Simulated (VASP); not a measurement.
# AlCo (Cmmm) in VASP: a series of runs

Runs on AlCo. Level: r2SCAN+D3(BJ). Tasks: single point.

Program: VASP 6.6.1. These are calculated values, not measurements. Logs are shortened: lines on timing, memory, paths and dates and some standing lists are left out, and cuts for length are marked.

### 1 The cell of the first run

The structure is orthorhombic, space group Cmmm (No. 65). Conventional cell: a = 3.967 Å, b = 4.007 Å, c = 2.819 Å, α = 90.00°, β = 90.00°, γ = 90.00°. Within 3.2 Å of Al (site symmetry mmm) lie 8 Co at 2.43 to 2.45 Å and 6 Al at 2.82 Å. Within 3.2 Å of Co (site symmetry mmm) lie 8 Al at 2.43 to 2.45 Å and 6 Co at 2.82 Å.

### 2 Single point, r2SCAN+D3(BJ), collinear spin, ferromagnetic start

The input, POSCAR:

```
AlCo
1.0
    2.8194032100      0.0140970160      0.0000000000
    0.0140970160      2.8194032100      0.0000000000
    0.0000000000      0.0000000000      2.8194032100
Al Co
1 1
Direct
    0.0000000000      0.0000000000      0.0000000000
    0.5000000000      0.5000000000      0.5000000000
```

The input, INCAR.step1:

```
SYSTEM = AlCo
PREC     = Accurate       ! precision mode
ENCUT    = 520            ! plane-wave cutoff, eV
ISMEAR   = 1              ! smearing method
SIGMA    = 0.1            ! smearing width, eV
LREAL    = .False.        ! projectors in reciprocal space
LASPH    = .True.         ! aspherical terms in the spheres
NELM     = 150            ! most SCF steps
ISPIN    = 2              ! spin polarisation
MAGMOM   = 0 2.5          ! initial moments
LMAXMIX  = 4              ! l up to which the mixer works
NBANDS   = 17             ! bands
GGA      = PE             ! functional
ALGO     = Normal         ! electronic algorithm
EDIFF    = 1E-4           ! SCF threshold, eV
LWAVE    = .True.         ! write WAVECAR
LCHARG   = .False.        ! write CHGCAR
```

The input, INCAR.step2:

```
SYSTEM = AlCo
PREC     = Accurate       ! precision mode
ENCUT    = 520            ! plane-wave cutoff, eV
EDIFF    = 1E-6           ! SCF threshold, eV
ISMEAR   = 1              ! smearing method
SIGMA    = 0.1            ! smearing width, eV
LREAL    = .False.        ! projectors in reciprocal space
LASPH    = .True.         ! aspherical terms in the spheres
NELM     = 150            ! most SCF steps
ALGO     = Normal         ! electronic algorithm
ISIF     = 2              ! what is computed and relaxed
LWAVE    = .False.        ! write WAVECAR
LCHARG   = .False.        ! write CHGCAR
ISPIN    = 2              ! spin polarisation
MAGMOM   = 0 2.5          ! initial moments
LORBIT   = 11             ! projections on sites
LMAXMIX  = 4              ! l up to which the mixer works
METAGGA  = R2SCAN         ! meta-GGA
LMIXTAU  = .True.       
IVDW     = 12             ! dispersion correction
VDW_S6   = 1.0          
VDW_S8   = 0.78981345   
VDW_A1   = 0.49484001   
VDW_A2   = 5.73083694   
NBANDS   = 17             ! bands
ISTART   = 1
```

The input, KPOINTS:

```
Automatic mesh
0
Gamma
  12 12 12
  0 0 0
```

Potentials or basis: VASP PAW PBE potentials, release 64 (Al, Co).

Started as:

```sh
> cat potpaw_PBE.64/Al/POTCAR potpaw_PBE.64/Co/POTCAR > POTCAR
> cp INCAR.step1 INCAR
> mpirun -np 1 vasp_std > vasp.out
> cp INCAR.step2 INCAR
> mpirun -np 1 vasp_std > vasp.out
```

OUTCAR:

```text
SYSTEM = AlCo
   PREC = Accurate
   ENCUT = 520
   EDIFF = 1E-6
   ISMEAR = 1
   LREAL = .False.
   LASPH = .True.
   NELM = 150
   ISIF = 2
   ISPIN = 2
   LORBIT = 11
   METAGGA = R2SCAN
   IVDW = 12
   ISTART = 1
 IVDW          = 12

 ion  position               nearest neighbor table
   1  0.000  0.000  0.000-   2 2.43   2 2.43   2 2.43   2 2.43   2 2.45   2 2.45   2 2.45   2 2.45

   2  0.500  0.500  0.500-   1 2.43   1 2.43   1 2.43   1 2.43   1 2.45   1 2.45   1 2.45   1 2.45

  LATTYP: Found a base centered orthorhombic cell.
 ALAT       =     3.9673020662
 B/A-ratio  =     1.0100502512
 C/A-ratio  =     0.7106600816

  Lattice vectors:

 A1 = (  -0.0140970160,  -2.8194032100,   0.0000000000)
 A2 = (   2.8194032100,   0.0140970160,   0.0000000000)
 A3 = (   0.0000000000,   0.0000000000,   2.8194032100)

Analysis of symmetry for initial positions (statically):
=====================================================================
 Subroutine PRICEL returns:
 Original cell was already a primitive cell.

 Routine SETGRP: Setting up the symmetry group for a
 base centered orthorhombic supercell.

 Subroutine GETGRP returns: Found  8 space group operations
 (whereof  8 operations were pure point group operations)
 out of a pool of  8 trial point group operations.

The static configuration has the point symmetry D_2h.

Analysis of symmetry for dynamics (positions and initial velocities):
=====================================================================
 Subroutine PRICEL returns:
 Original cell was already a primitive cell.

 Routine SETGRP: Setting up the symmetry group for a
 base centered orthorhombic supercell.

 Subroutine GETGRP returns: Found  8 space group operations
 (whereof  8 operations were pure point group operations)
 out of a pool of  8 trial point group operations.

The dynamic configuration has the point symmetry D_2h.

Analysis of structural, dynamic, and magnetic symmetry:
=====================================================================
 Subroutine PRICEL returns:
 Original cell was already a primitive cell.

 Routine SETGRP: Setting up the symmetry group for a
 base centered orthorhombic supercell.

 Subroutine GETGRP returns: Found  8 space group operations
 (whereof  8 operations were pure point group operations)
 out of a pool of  8 trial point group operations.

The overall configuration has the point symmetry D_2h.

 Subroutine INISYM returns: Found  8 space group operations
 (whereof  8 operations are pure point group operations),
 and found     1 'primitive' translations

[... 118 lines left out ...]
   LORBIT       =     11    0 simple, 1 ext, 2 COOP (PROOUT), +10 PAW based schemes
   METAGGA = R2SCAN    functional components
   LHFCALC =     F    Hartree Fock is set to
   AEXX    =    0.0000 exact exchange contribution
   IVDW    =    12    specifies the selected vdW correction
   LEPSILON=     F    determine dielectric tensor
   LRPA    =     F    only Hartree local field effects (RPA)
 spin polarized calculation
 Methfessel and Paxton  Order N= 1 SIGMA  =   0.10
  energy-cutoff  :      520.00
  volume of cell :       22.41
 maximum number of plane-waves:       624
 NGX is ok and might be reduce to    24

 number of electron      11.9999996 magnetization       0.0015699

 Free energy of the ion-electron system (eV)
  ---------------------------------------------------
  ext. energy  EPLUGINS =         0.00000000
  ---------------------------------------------------
  free energy    TOTEN  =       -21.07738577 eV

  energy without entropy =      -21.07757965  energy(sigma->0) =      -21.07745040

 E-fermi :  10.9713     XC(G=0): -13.4285

 val. band max:       10.9439037670   @ k =   0.5000   0.2500   0.5000
 cond. band min:      10.9778854437   @ k =  -0.4167   0.4167   0.0000
 fundamental gap:      0.0339816767
 Fermi energy:        10.9712670346

 spin component 1

 k-point     1 :       0.0000    0.0000    0.0000
  band No.  band energies     occupation
      1      -1.0047      1.00000
      2       7.7238      1.00000
      3       7.7246      1.00000
      4       9.8046      1.00000
      5       9.8190      1.00000
      6       9.8340      1.00000
[... 459 lines left out ...]
      6       9.6991      1.00000
[... 9 lines left out ...]
     16      33.1823      0.00000
     17      35.8586      0.00000

 [... further k-points ...]

 spin component 2

 k-point     1 :       0.0000    0.0000    0.0000
  band No.  band energies     occupation
      1      -1.0058      1.00000
      2       7.7281      1.00000
      3       7.7288      1.00000
      4       9.8058      1.00000
      5       9.8203      1.00000
      6       9.8352      1.00000
[... 459 lines left out ...]
      6       9.7003      1.00000
[... 9 lines left out ...]
     16      33.1825      0.00000
     17      35.8587      0.00000

 [... further k-points ...]

------------------------ aborting loop because EDIFF is reached ----------------------------------------

 Edisp (eV)   -0.42135

 E8    (eV) :    -0.1472

  FORCE on cell =-STRESS in cart. coord.  units (eV):
  Direction    XX          YY          ZZ          XY          YZ          ZX
  --------------------------------------------------------------------------------------
  -------------------------------------------------------------------------------------
  Total      -0.35591    -0.35591    -0.35482    -0.22538     0.00000     0.00000
  in kB     -25.44450   -25.44450   -25.36645   -16.11285     0.00000     0.00000
  external pressure =      -25.42 kB  Pullay stress =        0.00 kB

 VOLUME and BASIS-vectors are now :
 -----------------------------------------------------------------------------
  energy-cutoff  :      520.00
  volume of cell :       22.41
      direct lattice vectors                 reciprocal lattice vectors
     2.819403210  0.014097016  0.000000000     0.354693858 -0.001773469  0.000000000
     0.014097016  2.819403210  0.000000000    -0.001773469  0.354693858  0.000000000
     0.000000000  0.000000000  2.819403210     0.000000000  0.000000000  0.354684990

 POSITION                                       TOTAL-FORCE (eV/Angst)
 -----------------------------------------------------------------------------------
      0.00000      0.00000      0.00000        -0.000000      0.000000      0.000000
      1.41675      1.41675      1.40970         0.000000      0.000000      0.000000
 -----------------------------------------------------------------------------------
    total drift:                                0.000000     -0.000000     -0.000000

  FREE ENERGIE OF THE ION-ELECTRON SYSTEM (eV)
  ---------------------------------------------------
  free  energy   TOTEN  =       -21.4987380210 eV

  energy  without entropy=      -21.4989319066  energy(sigma->0) =      -21.49880265

 total charge

# of ion       s       p       d       tot
------------------------------------------
    1        0.396   0.455   0.000   0.851
    2        0.467   0.577   7.512   8.555
--------------------------------------------------
tot          0.863   1.032   7.512   9.406

 magnetization (x)

# of ion       s       p       d       tot
------------------------------------------
    1       -0.000  -0.000   0.000  -0.000
    2       -0.000  -0.000   0.002   0.002
--------------------------------------------------
tot         -0.000  -0.000   0.002   0.002
```

OUTCAR.step1:

```text
SYSTEM = AlCo
   PREC = Accurate
   ENCUT = 520
   ISMEAR = 1
   LREAL = .False.
   LASPH = .True.
[... 1206 lines left out ...]
      0.00000      0.00000      0.00000         0.000000      0.000000      0.000000
      1.41675      1.41675      1.40970        -0.000000      0.000000      0.000000
 -----------------------------------------------------------------------------------
    total drift:                                0.000000      0.000000     -0.000000

  FREE ENERGIE OF THE ION-ELECTRON SYSTEM (eV)
  ---------------------------------------------------
  free  energy   TOTEN  =       -11.9715248213 eV

  energy  without entropy=      -11.9712735166  energy(sigma->0) =      -11.97144105
```

Run time: 6 min. Hardware: 1 thread of AMD EPYC 9R45 (Zen 5), shared host; peak memory 0.28 GiB.

Results:

```
Free energy                                           : -21.4987 eV
Pressure                                              : -2.5 GPa
Band gap on the k mesh                                : zero (filled and empty bands overlap)
Net moment                                            : 0.00 μB per cell
Valence electrons inside the program's atomic spheres : Al 0.85; Co 8.55
Dispersion energy per atom                            : -0.211 eV
```

Levels at points of the mesh, in eV from the Fermi level:
Spin up:
```tsv
k point	band 2	band 3	band 4	band 5	band 6	band 7	band 8	band 9	band 10	band 11
(0.00, 0.00, 0.00)	-3.25	-3.25	-1.17	-1.15	-1.14	6.43	6.46	6.49	9.10	9.10
(0.50, 0.00, 0.00)	-7.27	-2.57	-2.08	-2.08	-1.03	0.23	8.73	11.26	11.27	12.64
(0.50, 0.50, 0.00)	-3.36	-3.13	-2.97	-1.88	-1.86	-0.22	2.60	3.74	14.09	16.66
(0.00, 0.00, 0.50)	-7.27	-2.57	-2.10	-2.06	-1.03	0.23	8.73	11.24	11.29	12.65
(0.50, 0.00, 0.50)	-3.36	-3.05	-3.05	-1.87	-1.87	-0.22	2.61	3.74	14.08	16.73
(0.50, 0.50, 0.50)	-4.46	-4.44	-0.18	-0.18	2.25	2.32	2.41	5.15	5.50	5.56
```
Spin down:
| k point | band 2 | band 3 | band 4 | band 5 | band 6 | band 7 | band 8 | band 9 | band 10 | band 11 |
| --- | --- | --- | --- | --- | --- | --- | --- | --- | --- | --- |
| (0.00, 0.00, 0.00) | -3.24 | -3.24 | -1.17 | -1.15 | -1.14 | 6.43 | 6.46 | 6.49 | 9.10 | 9.10 |
| (0.50, 0.00, 0.00) | -7.27 | -2.56 | -2.08 | -2.08 | -1.03 | 0.24 | 8.73 | 11.26 | 11.27 | 12.64 |
| (0.50, 0.50, 0.00) | -3.36 | -3.13 | -2.97 | -1.87 | -1.86 | -0.21 | 2.60 | 3.75 | 14.09 | 16.66 |
| (0.00, 0.00, 0.50) | -7.27 | -2.56 | -2.10 | -2.05 | -1.03 | 0.24 | 8.73 | 11.24 | 11.29 | 12.65 |
| (0.50, 0.00, 0.50) | -3.36 | -3.05 | -3.05 | -1.87 | -1.87 | -0.21 | 2.61 | 3.74 | 14.08 | 16.73 |
| (0.50, 0.50, 0.50) | -4.46 | -4.44 | -0.17 | -0.17 | 2.24 | 2.32 | 2.41 | 5.15 | 5.50 | 5.56 |

Caveat: the moments typed at the start vanished in this run; the PAW data sets were made with another functional, which shifts forces and pressure a little.

### 3 Single point, r2SCAN+D3(BJ), collinear spin, ferromagnetic start

The input, POSCAR:

```
AlCo
1.0
    2.8194032100      0.0281940321      0.0000000000
    0.0281940321      2.8194032100      0.0000000000
    0.0000000000      0.0000000000      2.8194032100
Al Co
1 1
Direct
    0.0000000000      0.0000000000      0.0000000000
    0.5000000000      0.5000000000      0.5000000000
```

The input, INCAR.step1:

```
SYSTEM = AlCo
PREC = Accurate
ENCUT = 520
ISMEAR = 1
SIGMA = 0.1
LREAL = .FALSE.
LASPH = .TRUE.
NELM = 150
ISPIN = 2
MAGMOM = 0 2.5
LMAXMIX = 4
NBANDS = 17
GGA = PE
ALGO = Normal
EDIFF = 1E-4
LWAVE = .TRUE.
LCHARG = .FALSE.
```

The input, INCAR.step2:

```
SYSTEM = AlCo
PREC = Accurate
ENCUT = 520
EDIFF = 1E-7
ISMEAR = 1
SIGMA = 0.1
LREAL = .FALSE.
LASPH = .TRUE.
NELM = 150
ALGO = Normal
ISIF = 2
LWAVE = .FALSE.
LCHARG = .FALSE.
ISPIN = 2
MAGMOM = 0 2.5
LORBIT = 11
LMAXMIX = 4
METAGGA = R2SCAN
LMIXTAU = .TRUE.
IVDW = 12
VDW_S6 = 1.0
VDW_S8 = 0.78981345
VDW_A1 = 0.49484001
VDW_A2 = 5.73083694
NBANDS = 17
ISTART = 1
```

The input, KPOINTS:

```
Automatic mesh
0
G
  12 12 12
  0 0 0
```

Potentials or basis: VASP PAW PBE potentials, release 64 (Al, Co).

Started as:

```sh
> cat potpaw_PBE.64/Al/POTCAR potpaw_PBE.64/Co/POTCAR > POTCAR
> cp INCAR.step1 INCAR
> mpirun -np 1 vasp_std > vasp.out
> cp INCAR.step2 INCAR
> mpirun -np 1 vasp_std > vasp.out
```

Wall time 6.9 min (1 thread of AMD EPYC 9R45 (Zen 5), shared host); peak memory 0.28 GiB.

The run converged. Its results:

```
Free energy                                           : -21.4954 eV
Pressure                                              : -2.5 GPa
Band gap on the k mesh                                : zero (filled and empty bands overlap)
Net moment                                            : 0.00 μB per cell
Valence electrons inside the program's atomic spheres : Al 0.85; Co 8.56
Dispersion energy per atom                            : -0.211 eV
```

Stress tensor (GPa, compression positive):
```
-2.52 -3.25  0.00
-3.25 -2.52  0.00
 0.00  0.00 -2.50
```

Levels at points of the mesh, in eV from the Fermi level:
Spin up:
| k point | band 4 | band 5 | band 6 | band 7 | band 8 | band 9 |
| --- | --- | --- | --- | --- | --- | --- |
| (0.00, 0.00, 0.00) | -1.18 | -1.15 | -1.12 | 6.41 | 6.46 | 6.52 |
| (0.50, 0.00, 0.00) | -2.08 | -2.07 | -1.03 | 0.23 | 8.71 | 11.26 |
| (0.50, 0.50, 0.00) | -2.89 | -1.88 | -1.86 | -0.22 | 2.59 | 3.76 |
| (0.00, 0.00, 0.50) | -2.12 | -2.03 | -1.04 | 0.23 | 8.73 | 11.22 |
| (0.50, 0.00, 0.50) | -3.05 | -1.87 | -1.87 | -0.22 | 2.61 | 3.74 |
| (0.50, 0.50, 0.50) | -0.18 | -0.18 | 2.16 | 2.31 | 2.49 | 5.16 |
Spin down:
| k point | band 3 | band 4 | band 5 | band 6 | band 7 | band 8 | band 9 | band 10 |
| --- | --- | --- | --- | --- | --- | --- | --- | --- |
| (0.00, 0.00, 0.00) | -3.24 | -1.18 | -1.15 | -1.12 | 6.41 | 6.46 | 6.52 | 9.10 |
| (0.50, 0.00, 0.00) | -2.57 | -2.08 | -2.07 | -1.03 | 0.23 | 8.71 | 11.26 | 11.27 |
| (0.50, 0.50, 0.00) | -3.22 | -2.89 | -1.88 | -1.86 | -0.22 | 2.59 | 3.76 | 14.09 |
| (0.00, 0.00, 0.50) | -2.56 | -2.12 | -2.03 | -1.03 | 0.23 | 8.73 | 11.22 | 11.31 |
| (0.50, 0.00, 0.50) | -3.05 | -3.05 | -1.87 | -1.87 | -0.22 | 2.61 | 3.74 | 14.05 |
| (0.50, 0.50, 0.50) | -4.43 | -0.18 | -0.18 | 2.16 | 2.31 | 2.49 | 5.16 | 5.44 |

Caveat: the moments typed at the start vanished in this run; the PAW data sets were made with another functional, which shifts forces and pressure a little.

The gap in the log of VASP goes by the Fermi energy; the results here count the filled bands.